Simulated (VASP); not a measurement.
Write the native input for VASP 6.6.1 that does the following.

```
Task                                : relaxation of the atoms
Functional                          : PBE
Potentials or basis                 : VASP PAW PBE potentials, release 64 (Cu, C)
Cutoff                              : 520 eV
k mesh                              : 6 × 6 × 1
Occupations                         : gaussian, width 0.1 eV
Spin                                : no spin polarisation
Dipole correction                   : yes
Atoms held fixed (from 0)           : [0, 1, 2, 3, 4, 5, 6, 7, 8, 9, 10, 11]
Further INCAR settings              : ALGO = Normal; EDIFF = 1e-06; IBRION = 2; EDIFFG = -0.025; NSW = 36
Atoms held along some axes (from 0) : atom 12 along a and b
```

The structure of Cu12C lies in POSCAR:

```
Cu12C
1.0
    5.1319544695      0.0000000000      0.0000000000
   -2.5659772347      4.4444029416      0.0000000000
    0.0000000000      0.0000000000     19.6215702048
Cu C
12 1
Selective dynamics
Direct
    0.3333333333      0.1666666667      0.2038572835  F F F
    0.3333333333      0.6666666667      0.2038572835  F F F
    0.8333333333      0.1666666667      0.2038572835  F F F
    0.8333333333      0.6666666667      0.2038572835  F F F
    0.1666666667      0.3333333333      0.3088788019  F F F
    0.1666666667      0.8333333333      0.3088788019  F F F
    0.6666666667      0.3333333333      0.3088788019  F F F
    0.6666666667      0.8333333333      0.3088788019  F F F
    0.0000000000      0.0000000000      0.4139103099  F F F
    0.0000000000      0.5000000000      0.4139103099  F F F
    0.5000000000      0.0000000000      0.4139103099  F F F
    0.5000000000      0.5000000000      0.4139103099  F F F
    0.0000000000      0.1666666667      0.4925028814  F F T
```

These files were run (other wordings do the same):

INCAR

```
PREC = Accurate
ENCUT = 520
EDIFF = 1E-6
ISMEAR = 0
SIGMA = 0.1
LREAL = False
LASPH = True
NELM = 80
ALGO = Normal
ISIF = 2
LWAVE = False
LCHARG = False
LDIPOL = True
IDIPOL = 3
DIPOL = 0.5 0.5 0.323
GGA = PE
IBRION = 2
NSW = 36
EDIFFG = -0.025
KPAR = 4
```

KPOINTS

```
Automatic mesh
0
Gamma
  6 6 1
```

Potentials or basis: VASP PAW PBE potentials, release 64 (Cu, C).

Launch:

```console
$ cat potpaw_PBE.64/Cu/POTCAR potpaw_PBE.64/C/POTCAR > POTCAR
$ mpirun -np 4 vasp_std > vasp.out
```

Results of the run:

```json
{
 "Energy gained by relaxing": "3.1 meV/atom",
 "Ionic steps": "3",
 "Band gap on the k mesh": "zero (bands 68 and 69 overlap by 0.23 eV)"
}
```

It took 10 min on 4 MPI ranks on Intel(R) Xeon(R) 6975P-C (Granite Rapids), on a shared host, peak memory 0.93 GiB a rank.
